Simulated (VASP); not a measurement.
# ZnCu2SnSe4 (I-4) in VASP: further runs

Runs on ZnCu2SnSe4. Level: PBEsol. Tasks: single point.

Everything below comes from runs of VASP 6.6.1. Logs are shortened: lines on timing, memory, paths and dates and some standing lists are left out, and cuts for length are marked.

## 1. The cell of the first run

The structure is tetragonal, space group I-4 (No. 82). Conventional cell: a = 5.656 Å, b = 5.656 Å, c = 11.480 Å, α = 90.00°, β = 90.00°, γ = 90.00°. Within 3.4 Å of Sn (site symmetry -4) lie 4 Se at 2.58 Å. Within 3.2 Å of Se (site symmetry 1) lie 2 Cu at 2.41 Å and 1 Zn at 2.45 Å and 1 Sn at 2.58 Å. Within 3.2 Å of Zn (site symmetry -4) lie 4 Se at 2.45 Å. Within 3.2 Å of Cu (site symmetry -4) lie 4 Se at 2.41 Å. Within 3.2 Å of Cu (site symmetry -4) lie 4 Se at 2.41 Å.

## 2. Single point, PBEsol

Contents of INCAR:

```
  ALGO = Normal
  EDIFF = 1E-6
  ENCUT = 520
  GGA = PS
  ISIF = 2
  ISMEAR = -1
  LASPH = True
  LCHARG = False
  LREAL = False
  LWAVE = False
  NBANDS = 46
  NELM = 100
  PREC = Accurate
  SIGMA = 0.05
```

Contents of KPOINTS:

```
k-points
0
Gamma
  6 6 6
```

Contents of POSCAR:

```
ZnCu2SnSe4
1.0
   -2.8279242600      2.8279242600      5.7398310000
    2.8279242600     -2.8279242600      5.7398310000
    2.8279242600      2.8279242600     -5.7398310000
Sn Se Zn Cu
1 4 1 2
Direct
    0.5000000000      0.5000000000      0.0000000000
    0.3634660000      0.8897130000      0.9932200000
    0.8964930000      0.3702460000      0.0067800000
    0.1102870000      0.1035070000      0.4737530000
    0.6297540000      0.6365340000      0.5262470000
    0.7500000000      0.2500000000      0.5000000000
    0.0000000000      0.0000000000      0.0000000000
    0.2500000000      0.7500000000      0.5000000000
```

Potentials or basis: VASP PAW PBE potentials, release 64 (Sn_d, Se, Zn, Cu).

Started as:

```console
cat potpaw_PBE.64/Sn_d/POTCAR potpaw_PBE.64/Se/POTCAR potpaw_PBE.64/Zn/POTCAR potpaw_PBE.64/Cu/POTCAR > POTCAR
mpirun -np 1 vasp_std > vasp.out
```

OUTCAR:

```text
EDIFF = 1E-6
   ENCUT = 520
   GGA = PS
   ISIF = 2
   ISMEAR = -1
   LASPH = True
   LREAL = False
   NELM = 100
   PREC = Accurate

 ion  position               nearest neighbor table
   1  0.500  0.500  0.000-   5 2.58   4 2.58   3 2.58   2 2.58
   2  0.363  0.890  0.993-   8 2.41   7 2.41   6 2.45   1 2.58
   3  0.896  0.370  0.007-   8 2.41   7 2.41   6 2.45   1 2.58
   4  0.110  0.104  0.474-   8 2.41   7 2.41   6 2.45   1 2.58
   5  0.630  0.637  0.526-   8 2.41   7 2.41   6 2.45   1 2.58
   6  0.750  0.250  0.500-   3 2.45   4 2.45   5 2.45   2 2.45
   7  0.000  0.000  0.000-   3 2.41   5 2.41   4 2.41   2 2.41
   8  0.250  0.750  0.500-   2 2.41   3 2.41   4 2.41   5 2.41

  LATTYP: Found a body centered tetragonal cell.
 ALAT       =     5.6558485200
 C/A-ratio  =     2.0296975705

  Lattice vectors:

 A1 = (  -2.8279242600,   2.8279242600,   5.7398310000)
 A2 = (   2.8279242600,  -2.8279242600,   5.7398310000)
 A3 = (   2.8279242600,   2.8279242600,  -5.7398310000)

Analysis of symmetry for initial positions (statically):
=====================================================================
 Subroutine PRICEL returns:
 Original cell was already a primitive cell.

 Routine SETGRP: Setting up the symmetry group for a
 body centered tetragonal supercell.

 Subroutine GETGRP returns: Found  4 space group operations
 (whereof  4 operations were pure point group operations)
 out of a pool of 16 trial point group operations.

The static configuration has the point symmetry S_4 .

Analysis of symmetry for dynamics (positions and initial velocities):
=====================================================================
 Subroutine PRICEL returns:
 Original cell was already a primitive cell.

 Routine SETGRP: Setting up the symmetry group for a
 body centered tetragonal supercell.

 Subroutine GETGRP returns: Found  4 space group operations
 (whereof  4 operations were pure point group operations)
 out of a pool of 16 trial point group operations.

The dynamic configuration has the point symmetry S_4 .

 Subroutine INISYM returns: Found  4 space group operations
 (whereof  4 operations are pure point group operations),
 and found     1 'primitive' translations

----------------------------------------------------------------------------------------

                                     Primitive cell

  volume of cell :     183.6093

  direct lattice vectors                    reciprocal lattice vectors
    -2.827924260  2.827924260  5.739831000     0.000000000  0.176808130  0.087110579
     2.827924260 -2.827924260  5.739831000     0.176808130  0.000000000  0.087110579
     2.827924260  2.827924260 -5.739831000     0.176808130  0.176808130  0.000000000

  length of vectors
     6.995710911  6.995710911  6.995710911     0.197102430  0.197102430  0.250044455

  position of ions in fractional coordinates (direct lattice)
     0.500000000  0.500000000  0.000000000
     0.363466000  0.889713000  0.993220000
     0.896493000  0.370246000  0.006780000
     0.110287000  0.103507000  0.473753000
     0.629754000  0.636534000  0.526247000
     0.750000000  0.250000000  0.500000000
     0.000000000  0.000000000  0.000000000
     0.250000000  0.750000000  0.500000000

  ion indices of the primitive-cell ions
   primitive index   ion index
                 1           1
                 2           2
                 3           3
                 4           4
                 5           5
                 6           6
                 7           7
                 8           8

----------------------------------------------------------------------------------------

 KPOINTS: k-points

Automatic generation of k-mesh.
 Grid dimensions read from file:
 generate k-points for:    6    6    6

 Generating k-lattice:

  Cartesian coordinates                     Fractional coordinates (reciprocal lattice)
     0.000000000  0.029468022  0.014518430     0.166666667 -0.000000000  0.000000000
     0.029468022  0.000000000  0.014518430    -0.000000000  0.166666667  0.000000000
     0.029468022  0.029468022  0.000000000     0.000000000  0.000000000  0.166666667

  Length of vectors
     0.032850405  0.032850405  0.041674076

  Shift w.r.t. Gamma in fractional coordinates (k-lattice)
     0.000000000  0.000000000  0.000000000

 Subroutine IBZKPT returns following result:
 ===========================================

 Found     36 irreducible k-points:

 Following reciprocal coordinates:
            Coordinates               Weight
  0.000000  0.000000  0.000000      1.000000
  0.166667  0.000000  0.000000      8.000000
  0.333333 -0.000000  0.000000      8.000000
  0.500000  0.000000  0.000000      4.000000
  0.166667  0.166667  0.000000      8.000000
  0.333333  0.166667  0.000000      8.000000
[... 16 lines left out ...]
  0.333333 -0.333333  0.166667      4.000000
 -0.166667  0.333333  0.166667      8.000000
 [... further k-points ...]
   k-points           NKPTS =     36   k-points in BZ     NKDIM =     36   number of bands    NBANDS=     46
   number of dos      NEDOS =    301   number of ions     NIONS =      8
   total plane-waves  NPLWV = 157464
   dimension x,y,z NGX =    54 NGY =   54 NGZ =   54
   dimension x,y,z NGXF=   108 NGYF=  108 NGZF=  108
   ions per type =               1   4   1   2
   NGX,Y,Z   is equivalent  to a cutoff of  12.83, 12.83, 12.83 a.u.
   NGXF,Y,Z  is equivalent  to a cutoff of  25.67, 25.67, 25.67 a.u.
 SYSTEM =  unknown system
   PREC   = accura    normal or accurate (medium, high low for compatibility)
   ISTART =      0    job   : 0-new  1-cont  2-samecut
   ICHARG =      2    charge: 1-file 2-atom 10-const
   ISPIN  =      1    spin polarized calculation?
   LNONCOLLINEAR =      F non collinear calculations
   LSORBIT =      F    spin-orbit coupling
   LASPH  =      T    aspherical Exc in radial PAW
   ENCUT  =  520.0 eV  38.22 Ry    6.18 a.u.  13.01 13.01 13.01*2*pi/ulx,y,z
   NELM   =    100;   NELMIN=  2; NELMDL= -5     # of ELM steps
   EDIFF  = 0.1E-05   stopping-criterion for ELM
   LREAL  =      F    real-space projection
   EDIFFG = 0.1E-04   stopping-criterion for IOM
   NSW    =      0    number of steps for IOM
   IBRION =     -1    ionic relax: 0-MD 1-quasi-New 2-CG
   NFREE  =      0    steps in history (QN), initial steepest desc. (CG)
   ISIF   =      2    stress and relaxation
   ISYM   =      2    0-nonsym 1-usesym 2-fastsym
   POTIM  = 0.5000    time-step for ionic-motion
   TEBEG  =    0.0;   TEEND  =   0.0 temperature during run
   PSTRESS=    0.0 pullay stress
   NELECT =      72.0000    total number of electrons
   NUPDOWN=      -1.0000    fix difference up-down
   EMIN   =  10.00;   EMAX   =-10.00  energy-range for DOS
   EFERMI =   0.00;   METHOD = LEGACY
   ISMEAR =    -1;   SIGMA  =   0.05  broadening in eV -4-tet -1-fermi 0-gaus
   EFERMI_NEDOS =   21; number of points for ismear=-14 and -15
   IALGO  =     38    algorithm
   IMIX   =      4    mixing-type and parameters
     AMIX     =   0.40;   BMIX     =  1.00
     AMIX_MAG =   1.60;   BMIX_MAG =  1.00
  volume/ion in A,a.u.               =      22.95       154.88
  Fermi-wavevector in a.u.,A,eV,Ry     =   1.198268  2.264399 19.535887  1.435847
  Thomas-Fermi vector in A             =   2.334162
   LORBIT       =      0    0 simple, 1 ext, 2 COOP (PROOUT), +10 PAW based schemes
   GGA     = PS    functional components
   LHFCALC =     F    Hartree Fock is set to
   AEXX    =    0.0000 exact exchange contribution
   IVDW    =     0    specifies the selected vdW correction
   LEPSILON=     F    determine dielectric tensor
   LRPA    =     F    only Hartree local field effects (RPA)
 non-spin polarized calculation
  energy-cutoff  :      520.00
  volume of cell :      183.61
 maximum number of plane-waves:      4994
 NGX is ok and might be reduce to    54

 number of electron      72.0000012 magnetization

 Free energy of the ion-electron system (eV)
  ---------------------------------------------------
  ext. energy  EPLUGINS =         0.00000000
  ---------------------------------------------------
  free energy    TOTEN  =       -32.78163115 eV

  energy without entropy =      -32.77963928  energy(sigma->0) =      -32.78063522

 E-fermi :   3.9165     XC(G=0):  -9.6892

 val. band max:        3.8456625815   @ k =   0.0000   0.0000   0.0000
 cond. band min:       4.0749178616   @ k =   0.5000   0.5000   0.0000
 fundamental gap:      0.2292552801
 Fermi energy:         3.9165475679

 k-point     1 :       0.0000    0.0000    0.0000
  band No.  band energies     occupation
      1     -18.2722      2.00000
      2     -18.2665      2.00000
      3     -18.2665      2.00000
      4     -18.2128      2.00000
      5     -18.2038      2.00000
      6     -10.5338      2.00000
[... 38 lines left out ...]
     45       8.7950      0.00000
     46       9.2596      0.00000

 k-point     2 :       0.1667    0.0000    0.0000
  band No.  band energies     occupation
      1     -18.2722      2.00000
      2     -18.2666      2.00000
      3     -18.2665      2.00000
      4     -18.2128      2.00000
      5     -18.2037      2.00000
      6     -10.4510      2.00000
[... 38 lines left out ...]
     45       8.8476      0.00000
     46       9.2918      0.00000

 k-point     3 :       0.3333   -0.0000    0.0000
  band No.  band energies     occupation
      1     -18.2724      2.00000
      2     -18.2668      2.00000
      3     -18.2665      2.00000
      4     -18.2126      2.00000
      5     -18.2037      2.00000
      6     -10.2242      2.00000
[... 1018 lines left out ...]
     45       9.5278      0.00000
     46       9.7728      0.00000

 k-point    24 :      -0.1667    0.3333    0.1667
  band No.  band energies     occupation
      1     -18.2724      2.00000
      2     -18.2668      2.00000
      3     -18.2665      2.00000
      4     -18.2125      2.00000
      5     -18.2036      2.00000
      6     -10.0111      2.00000
[... 38 lines left out ...]
     45       9.4918      0.00000
     46       9.7681      0.00000

 [... further k-points ...]

------------------------ aborting loop because EDIFF is reached ----------------------------------------

  FORCE on cell =-STRESS in cart. coord.  units (eV):
  Direction    XX          YY          ZZ          XY          YZ          ZX
  --------------------------------------------------------------------------------------
  -------------------------------------------------------------------------------------
  Total       -0.3718345     -0.3718345     -1.0069370     -0.0000000      0.0000000      0.0000000
  in kB       -3.2446332     -3.2446332     -8.7865469     -0.0000003      0.0000000      0.0000000
  external PRESSURE =      -5.0919378 kB  Pullay stress =       0.0000000 kB

 VOLUME and BASIS-vectors are now :
 -----------------------------------------------------------------------------
  energy-cutoff  :      520.00
  volume of cell :      183.61
      direct lattice vectors                 reciprocal lattice vectors
    -2.827924260  2.827924260  5.739831000     0.000000000  0.176808130  0.087110579
     2.827924260 -2.827924260  5.739831000     0.176808130  0.000000000  0.087110579
     2.827924260  2.827924260 -5.739831000     0.176808130  0.176808130  0.000000000

 POSITION                                       TOTAL-FORCE (eV/Angst)
 -----------------------------------------------------------------------------------
      0.00000      0.00000      5.73983        -0.000000      0.000000     -0.000000
      4.29694      1.32056      1.49212         0.038466     -0.196966      0.053305
     -1.46901      1.50736      7.23195        -0.038466      0.196966      0.053305
      1.32056      1.35891     -1.49212        -0.196966     -0.038466     -0.053305
      1.50736      1.46901      4.24771         0.196966      0.038466     -0.053305
     -0.00000      2.82792      2.86992        -0.000000      0.000000     -0.000000
      0.00000      0.00000      0.00000         0.000000      0.000000     -0.000000
      2.82792     -0.00000      2.86992         0.000000      0.000000     -0.000000
 -----------------------------------------------------------------------------------
    total drift:                               -0.000002     -0.000002      0.000001

  FREE ENERGIE OF THE ION-ELECTRON SYSTEM (eV)
  ---------------------------------------------------
  free  energy   TOTEN  =       -32.7816311495 eV

  energy  without entropy=      -32.7796392815  energy(sigma->0) =      -32.78063522
```

Run time: 18 min. Hardware: 1 thread of Intel Xeon 8259CL, shared host; peak memory 0.61 GiB.

Results:

| Item | Value |
| --- | --- |
| Free energy | -32.7816 eV |
| Pressure | -0.5 GPa |
| Largest force | 0.208 eV/Å |
| Band gap on the k mesh | zero (filled and empty bands touch) |

Forces in eV/Å, atoms in the order of the input:
```
Sn   0.000  0.000  0.000
Se   0.038 -0.197  0.053
Se  -0.038  0.197  0.053
Se  -0.197 -0.038 -0.053
Se   0.197  0.038 -0.053
Zn   0.000  0.000  0.000
Cu   0.000  0.000  0.000
Cu   0.000  0.000  0.000
```

Stress tensor (GPa, compression positive):
```
-0.32  0.00  0.00
 0.00 -0.32  0.00
 0.00  0.00 -0.88
```

Caveat: semilocal functionals underestimate gaps, and a narrow one can read as zero; the PAW data sets were made with another functional, which shifts forces and pressure a little; spin-orbit coupling is left out, which moves the levels of the heavy elements.

(Part 1 of 2 ends here.)

The gap in the log of VASP goes by the Fermi energy; the results here count the filled bands.